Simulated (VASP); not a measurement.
Input of a VASP 6.6.1 run:

Contents of INCAR:

```
PREC = Accurate ; ENCUT = 520
EDIFF = 1E-6 ; ISMEAR = 1
SIGMA = 0.0963 ; LREAL = False
LASPH = True ; NELM = 150
ALGO = Normal ; ISIF = 2
LWAVE = False ; LCHARG = False
LNONCOLLINEAR = True ; MAGMOM = 0 0 0
LORBIT = 11 ; LSORBIT = True
GGA_COMPAT = False ; LORBMOM = True
NBANDS = 24
```

Contents of KPOINTS:

```
Automatic mesh
0
Gamma
  10 10 10
```

File POSCAR:

```
In
1.0
   -1.8358265677      1.8358265677      1.8358265677
    1.8358265677     -1.8358265677      1.8358265677
    1.8358265677      1.8358265677     -1.8358265677
In
1
Direct
    0.0000000000      0.0000000000      0.0000000000
```

Potentials or basis: VASP PAW LDA potentials, release 64 (In_d).

The run is started by

```sh
$ cat potpaw_LDA.64/In_d/POTCAR > POTCAR
$ mpirun -np 1 vasp_ncl > vasp.out
```

Problem. Predict the pressure.

Solution. 0.0 GPa.

Problem. Predict the net moment.

Solution. 0.00 μB per cell.

Moments on the atoms (μB; x, y, z):
```
In  0.00 0.00 0.00
```

Run time: the LDA single point with spin-orbit coupling behind this needed 22 s on one MPI rank of Intel Xeon 6975P-C (Granite Rapids). The host was shared with other jobs, which can slow a run.
